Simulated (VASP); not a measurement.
A run of VASP 6.6.1 is set up as follows.

Contents of INCAR:

```
ALGO = Normal
EDIFF = 1E-7
ENCUT = 520
GGA = PE
ISIF = 2
ISMEAR = 0
LASPH = True
LCHARG = False
LREAL = False
LWAVE = False
NBANDS = 40
NELM = 100
PREC = Accurate
SIGMA = 0.1
```

Contents of KPOINTS:

```
k-points
0
Gamma
  4 4 4
```

File POSCAR:

```
Yb2YC
1.0
    4.4388511900      0.0000000000      0.0000000000
    0.0000000000      4.4388511900      0.0000000000
    0.0000000000      0.0000000000      5.2451698800
Yb Y C
2 1 1
Direct
    0.0000000000      0.0000000000      0.0000000000
    0.5000000000      0.5000000000      0.0000000000
    0.0000000000      0.0000000000      0.5000000000
    0.5000000000      0.5000000000      0.5000000000
```

Potentials or basis: VASP PAW PBE potentials, release 64 (Yb, Y_sv, C).

Command:

```console
$ cat potpaw_PBE.64/Yb/POTCAR potpaw_PBE.64/Y_sv/POTCAR potpaw_PBE.64/C/POTCAR > POTCAR
$ mpirun -np 1 vasp_std > vasp.out
```

**Question.** Estimate the pressure.

**Answer.** -3.8 GPa.

Stress tensor (GPa, compression positive):
```
-9.06  0.00  0.00
 0.00 -9.06  0.00
 0.00  0.00  6.73
```

Caveat: spin-orbit coupling is left out, which moves the levels of the heavy elements; without U or exact exchange the f levels are misplaced, which can close gaps and shift moments and volumes. Spin polarisation is off, so any magnetic state and its effect on volume and gap are missing.

Time and hardware: the PBE single point behind this (4 atoms in its input) took 6.8 min (wall time) on one MPI rank of AMD EPYC 7R13 (Zen 3). The host was shared, so the time is rough.
